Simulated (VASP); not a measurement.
# PrW2I2 (I4/mmm) in VASP: further runs

Runs on PrW2I2. Level: PBE. Tasks: single point.

Everything below comes from runs of VASP 6.6.1. Logs are shortened: lines on timing, memory, paths and dates and some standing lists are left out, and cuts for length are marked.

## Step 1: The cell of the first run

The structure is tetragonal, space group I4/mmm (No. 139). The conventional cell has a = 4.651 Å, b = 4.651 Å, c = 11.570 Å, α = 90.00°, β = 90.00°, γ = 90.00°. Within 4.8 Å of Pr (site symmetry 4/mmm) lie 10 I at 3.66 to 4.17 Å and 8 W at 3.71 Å and 4 Pr at 4.65 Å. Within 3.5 Å of W (site symmetry -4m2) lie 4 I at 2.65 Å and 4 W at 3.29 Å. Within 3.5 Å of I (site symmetry 4mm) lie 4 W at 2.65 Å and 1 I at 3.22 Å.

The cell was built from a structure type or drawn by symmetry, and may not be a known phase.

## Step 2: Single point, PBE

Contents of INCAR:

```
SYSTEM = PrW2I2
PREC = Accurate
ENCUT = 500
EDIFF = 1E-6
ISMEAR = 0
SIGMA = 0.2
LREAL = .FALSE.
LASPH = .TRUE.
NELM = 200
ALGO = Normal
ISIF = 2
LWAVE = .FALSE.
LCHARG = .TRUE.
GGA = PE
LELF = .TRUE.
LVHAR = .TRUE.
NBANDS = 34
GGA_COMPAT = .FALSE.
LMAXMIX = 6
```

Contents of KPOINTS:

```
Automatic mesh
0
G
  4 4 4
  0 0 0
```

Contents of POSCAR:

```
PrW2I2
1.0
   -2.3255379044      2.3255379044      5.7848510923
    2.3255379044     -2.3255379044      5.7848510923
    2.3255379044      2.3255379044     -5.7848510923
Pr W I
1 2 2
Direct
    0.5000000000      0.5000000000      0.0000000000
    0.7500000000      0.2500000000      0.5000000000
    0.2500000000      0.7500000000      0.5000000000
    0.1393318049      0.1393318049      0.0000000000
    0.8606681951      0.8606681951      0.0000000000
```

Potentials or basis: VASP PAW PBE potentials, release 64 (Pr_3, W_sv, I), 4f in core.

Started as:

```sh
$ cat potpaw_PBE.64/Pr_3/POTCAR potpaw_PBE.64/W_sv/POTCAR potpaw_PBE.64/I/POTCAR > POTCAR
$ mpirun -np 1 vasp_std > vasp.out
```

OUTCAR:

```text
SYSTEM = PrW2I2
   PREC = Accurate
   ENCUT = 500
   EDIFF = 1E-6
   ISMEAR = 0
   LREAL = .FALSE.
   LASPH = .TRUE.
   NELM = 200
   ISIF = 2
   GGA = PE

 ion  position               nearest neighbor table
   1  0.500  0.500  0.000-   4 3.66   4 3.66   4 3.66   5 3.66   4 3.66   5 3.66   5 3.66   5 3.66
                             2 3.71   3 3.71   3 3.71   2 3.71   3 3.71   2 3.71   2 3.71   3 3.71
   2  0.750  0.250  0.500-   5 2.65   4 2.65   5 2.65   4 2.65   3 3.29   3 3.29   3 3.29   3 3.29
                             1 3.71   1 3.71   1 3.71   1 3.71
   3  0.250  0.750  0.500-   5 2.65   4 2.65   5 2.65   4 2.65   2 3.29   2 3.29   2 3.29   2 3.29
                             1 3.71   1 3.71   1 3.71   1 3.71
   4  0.139  0.139  0.000-   2 2.65   3 2.65   2 2.65   3 2.65   5 3.22   1 3.66   1 3.66   1 3.66
                             1 3.66
   5  0.861  0.861  0.000-   2 2.65   3 2.65   2 2.65   3 2.65   4 3.22   1 3.66   1 3.66   1 3.66
                             1 3.66

  LATTYP: Found a body centered tetragonal cell.
 ALAT       =     4.6510758088
 C/A-ratio  =     2.4875324893

  Lattice vectors:

 A1 = (  -2.3255379044,   2.3255379044,   5.7848510923)
 A2 = (   2.3255379044,  -2.3255379044,   5.7848510923)
 A3 = (   2.3255379044,   2.3255379044,  -5.7848510923)

Analysis of symmetry for initial positions (statically):
=====================================================================
 Subroutine PRICEL returns:
 Original cell was already a primitive cell.

 Routine SETGRP: Setting up the symmetry group for a
 body centered tetragonal supercell.

 Subroutine GETGRP returns: Found 16 space group operations
 (whereof 16 operations were pure point group operations)
 out of a pool of 16 trial point group operations.

The static configuration has the point symmetry D_4h.

Analysis of symmetry for dynamics (positions and initial velocities):
=====================================================================
 Subroutine PRICEL returns:
 Original cell was already a primitive cell.

 Routine SETGRP: Setting up the symmetry group for a
 body centered tetragonal supercell.

 Subroutine GETGRP returns: Found 16 space group operations
 (whereof 16 operations were pure point group operations)
 out of a pool of 16 trial point group operations.

The dynamic configuration has the point symmetry D_4h.

 Subroutine INISYM returns: Found 16 space group operations
 (whereof 16 operations are pure point group operations),
 and found     1 'primitive' translations

----------------------------------------------------------------------------------------

[... 91 lines left out ...]
   NFREE  =      0    steps in history (QN), initial steepest desc. (CG)
   ISIF   =      2    stress and relaxation
   ISYM   =      2    0-nonsym 1-usesym 2-fastsym
   POTIM  = 0.5000    time-step for ionic-motion
   TEBEG  =    0.0;   TEEND  =   0.0 temperature during run
   PSTRESS=    0.0 pullay stress
   NELECT =      53.0000    total number of electrons
   NUPDOWN=      -1.0000    fix difference up-down
   EMIN   =  10.00;   EMAX   =-10.00  energy-range for DOS
   EFERMI =   0.00;   METHOD = LEGACY
   ISMEAR =     0;   SIGMA  =   0.20  broadening in eV -4-tet -1-fermi 0-gaus
   EFERMI_NEDOS =   21; number of points for ismear=-14 and -15
   IALGO  =     38    algorithm
   IMIX   =      4    mixing-type and parameters
     AMIX     =   0.40;   BMIX     =  1.00
     AMIX_MAG =   1.60;   BMIX_MAG =  1.00
  volume/ion in A,a.u.               =      25.03       168.90
  Fermi-wavevector in a.u.,A,eV,Ry     =   1.229420  2.323268 20.564862  1.511475
  Thomas-Fermi vector in A             =   2.364308
   LORBIT       =      0    0 simple, 1 ext, 2 COOP (PROOUT), +10 PAW based schemes
   GGA     = PE    functional components
   LHFCALC =     F    Hartree Fock is set to
   AEXX    =    0.0000 exact exchange contribution
   IVDW    =     0    specifies the selected vdW correction
   LEPSILON=     F    determine dielectric tensor
   LRPA    =     F    only Hartree local field effects (RPA)
 non-spin polarized calculation
 Gauss-broadening in eV      SIGMA  =   0.20
  energy-cutoff  :      500.00
  volume of cell :      125.14
 maximum number of plane-waves:      3192
 NGX is ok and might be reduce to    50
   NGX = 25   NGY = 25   NGZ = 25

 number of electron      53.0000002 magnetization

 Free energy of the ion-electron system (eV)
  ---------------------------------------------------
  ext. energy  EPLUGINS =         0.00000000
  ---------------------------------------------------
  free energy    TOTEN  =       -28.56673414 eV

  energy without entropy =      -28.47293047  energy(sigma->0) =      -28.51983230

 E-fermi :   8.2762     XC(G=0): -10.8187

 val. band max:        8.2641379932   @ k =   0.5000   0.5000   0.2500
 cond. band min:       8.2891710186   @ k =  -0.2500   0.5000   0.2500
 fundamental gap:      0.0250330253
 Fermi energy:         8.2761722166

 k-point     1 :       0.0000    0.0000    0.0000
  band No.  band energies     occupation
      1     -65.5016      2.00000
      2     -65.4908      2.00000
      3     -29.9039      2.00000
      4     -29.9039      2.00000
      5     -29.7600      2.00000
      6     -29.7600      2.00000
[... 470 lines left out ...]
     33      10.9807      0.00000
     34      11.4253      0.00000

------------------------ aborting loop because EDIFF is reached ----------------------------------------

  FORCE on cell =-STRESS in cart. coord.  units (eV):
  Direction    XX          YY          ZZ          XY          YZ          ZX
  --------------------------------------------------------------------------------------
  -------------------------------------------------------------------------------------
  Total       -0.0965048     -0.0965048      0.5057211      0.0000000      0.0000000      0.0000000
  in kB       -1.2355504     -1.2355504      6.4747444      0.0000000      0.0000000      0.0000000
  external PRESSURE =       1.3345478 kB  Pullay stress =       0.0000000 kB

 VOLUME and BASIS-vectors are now :
 -----------------------------------------------------------------------------
  energy-cutoff  :      500.00
  volume of cell :      125.14
      direct lattice vectors                 reciprocal lattice vectors
    -2.325537904  2.325537904  5.784851092     0.000000000  0.215004021  0.086432648
     2.325537904 -2.325537904  5.784851092     0.215004021  0.000000000  0.086432648
     2.325537904  2.325537904 -5.784851092     0.215004021  0.215004021  0.000000000

 POSITION                                       TOTAL-FORCE (eV/Angst)
 -----------------------------------------------------------------------------------
      0.00000      0.00000      5.78485         0.000000      0.000000      0.000000
      0.00000      2.32554      2.89243         0.000000      0.000000      0.000000
      2.32554      0.00000      2.89243         0.000000      0.000000      0.000000
      0.00000      0.00000      1.61203        -0.000000     -0.000000     -0.030031
      0.00000      0.00000      9.95767        -0.000000     -0.000000      0.030031
 -----------------------------------------------------------------------------------
    total drift:                               -0.000000      0.000000      0.000000

  FREE ENERGIE OF THE ION-ELECTRON SYSTEM (eV)
  ---------------------------------------------------
  free  energy   TOTEN  =       -28.5667341369 eV

  energy  without entropy=      -28.4729304698  energy(sigma->0) =      -28.51983230
```

OSZICAR:

```text
N       E                     dE             d eps       ncg     rms          rms(c)
DAV:   1     0.531755769111E+03    0.53176E+03   -0.27582E+04   972   0.146E+03
DAV:   2     0.367992344693E+01   -0.52808E+03   -0.51686E+03  1006   0.417E+02
DAV:   3    -0.278760535928E+02   -0.31556E+02   -0.30757E+02  1242   0.912E+01
DAV:   4    -0.294671973437E+02   -0.15911E+01   -0.15720E+01  1344   0.167E+01
DAV:   5    -0.294971504876E+02   -0.29953E-01   -0.29913E-01  1254   0.238E+00    0.266E+01
DAV:   6    -0.288137838410E+02    0.68337E+00   -0.30051E+00  1180   0.893E+00    0.118E+01
DAV:   7    -0.287528962094E+02    0.60888E-01   -0.29195E+00  1134   0.544E+00    0.585E+00
DAV:   8    -0.285694867184E+02    0.18341E+00   -0.11199E+00  1124   0.410E+00    0.272E+00
DAV:   9    -0.285702157436E+02   -0.72903E-03   -0.30218E-02  1128   0.742E-01    0.204E+00
DAV:  10    -0.285686444343E+02    0.15713E-02   -0.33665E-02  1120   0.753E-01    0.131E+00
DAV:  11    -0.285668034513E+02    0.18410E-02   -0.69684E-03  1152   0.364E-01    0.339E-01
DAV:  12    -0.285667343173E+02    0.69134E-04   -0.46064E-04  1254   0.893E-02    0.229E-01
DAV:  13    -0.285667394889E+02   -0.51716E-05   -0.67787E-05  1232   0.422E-02    0.683E-02
DAV:  14    -0.285667358373E+02    0.36515E-05   -0.11112E-05  1140   0.133E-02    0.412E-02
DAV:  15    -0.285667342035E+02    0.16338E-05   -0.12764E-06   680   0.596E-03    0.138E-02
DAV:  16    -0.285667341369E+02    0.66636E-07   -0.63362E-07   584   0.413E-03
   1 F= -.28566734E+02 E0= -.28519832E+02  d E =-.938037E-01
```

It took 65 s on 1 thread of AMD EPYC 9R45 (Zen 5), shared host; peak memory 0.34 GiB.

Results:

| Item | Value |
| --- | --- |
| Free energy | -28.5667 eV |
| Pressure | 0.1 GPa |
| Largest force | 0.030 eV/Å |
| Band gap on the k mesh | zero (an odd number of electrons rules out a gap without spin polarisation) |

Forces on the atoms (eV/Å):
```
Pr   0.000  0.000  0.000
W    0.000  0.000  0.000
W    0.000  0.000  0.000
I    0.000  0.000 -0.030
I    0.000  0.000  0.030
```

Stress tensor (GPa, compression positive):
```
-0.12  0.00  0.00
 0.00 -0.12  0.00
 0.00  0.00  0.65
```

Levels at points of the mesh, in eV from the Fermi level:
| k point | band 22 | band 23 | band 24 | band 25 | band 26 | band 27 | band 28 | band 29 | band 30 | band 31 |
| --- | --- | --- | --- | --- | --- | --- | --- | --- | --- | --- |
| (0.00, 0.00, 0.00) | -1.83 | -0.90 | -0.88 | -0.13 | -0.13 | 0.61 | 0.69 | 1.67 | 1.67 | 1.70 |
| (0.50, 0.00, 0.00) | -1.69 | -1.50 | -1.32 | -1.03 | -0.69 | -0.42 | 0.43 | 0.83 | 2.03 | 2.06 |
| (0.50, 0.50, 0.00) | -2.04 | -1.74 | -1.54 | -0.96 | -0.65 | 0.17 | 0.26 | 1.92 | 1.95 | 1.95 |
| (0.50, 0.50, 0.50) | -2.35 | -1.09 | -0.52 | 0.59 | 0.59 | 0.64 | 0.76 | 1.35 | 1.51 | 1.51 |

Caveat: the k points lie up to 0.36 Å⁻¹ apart, too coarse for converged energies and pressures of a metal; spin-orbit coupling is left out, which moves the levels of the heavy elements; the 4f electrons are frozen in the core, so they carry no moment and show no levels; an odd number of electrons without spin polarisation forces a metal; a magnetic or distorted state may lie lower; the run has no spin polarisation. Spin polarisation is off, so any magnetic state and its effect on volume and gap are missing.

## Step 3: Single point, PBE

This run uses another cell than the first one, of 31.94 Å³/atom.

Contents of INCAR:

```
SYSTEM = PrW2I2
PREC = Accurate
ENCUT = 500
EDIFF = 1E-6
ISMEAR = 0
SIGMA = 0.2
LREAL = .False.
LASPH = .True.
NELM = 200
ALGO = Normal
ISIF = 2
LWAVE = .False.
LCHARG = .True.
GGA = PE
LELF = .True.
LVHAR = .True.
NBANDS = 34
GGA_COMPAT = .False.
LMAXMIX = 6
```

Contents of KPOINTS:

```
Automatic mesh
0
Gamma
  4 4 4
  0 0 0
```

Contents of POSCAR:

```
PrW2I2
1.0
   -2.7535893912      2.7535893912      5.2652130656
    2.7535893912     -2.7535893912      5.2652130656
    2.7535893912      2.7535893912     -5.2652130656
Pr W I
1 2 2
Direct
    0.0000000000      0.0000000000      0.0000000000
    0.5000000000      0.0000000000      0.5000000000
    0.0000000000      0.5000000000      0.5000000000
    0.7500000000      0.2500000000      0.5000000000
    0.2500000000      0.7500000000      0.5000000000
```

Potentials or basis: VASP PAW PBE potentials, release 64 (Pr_3, W_sv, I), 4f in core.

Started as:

```sh
$ cat potpaw_PBE.64/Pr_3/POTCAR potpaw_PBE.64/W_sv/POTCAR potpaw_PBE.64/I/POTCAR > POTCAR
$ mpirun -np 1 vasp_std > vasp.out
```

Wall time 52 s (1 thread of AMD EPYC 9R45 (Zen 5), shared host); peak memory 0.32 GiB.

It converged, with:

* Free energy: -25.8904 eV
* Pressure: 0.0 GPa
* Band gap on the k mesh: zero (an odd number of electrons rules out a gap without spin polarisation)

Stress tensor (GPa, compression positive):
```
 0.05  0.00  0.00
 0.00  0.05  0.00
 0.00  0.00 -0.04
```

Levels at points of the mesh, in eV from the Fermi level:
| k point | band 23 | band 24 | band 25 | band 26 | band 27 | band 28 | band 29 | band 30 |
| --- | --- | --- | --- | --- | --- | --- | --- | --- |
| (0.00, 0.00, 0.00) | -2.62 | -1.05 | -1.05 | -0.91 | 0.09 | 0.37 | 0.37 | 1.17 |
| (0.50, 0.00, 0.00) | -1.09 | -0.77 | -0.59 | -0.36 | -0.05 | -0.01 | 0.15 | 0.94 |
| (0.50, 0.50, 0.00) | -1.04 | -0.48 | -0.47 | 0.31 | 0.41 | 0.88 | 0.90 | 1.26 |
| (0.50, 0.50, 0.50) | -2.56 | -2.00 | -2.00 | -0.94 | 0.49 | 1.12 | 1.12 | 1.17 |

Caveat: spin-orbit coupling is left out, which moves the levels of the heavy elements; the 4f electrons are frozen in the core, so they carry no moment and show no levels; an odd number of electrons without spin polarisation forces a metal; a magnetic or distorted state may lie lower; the run has no spin polarisation. Spin polarisation is off, so any magnetic state and its effect on volume and gap are missing.
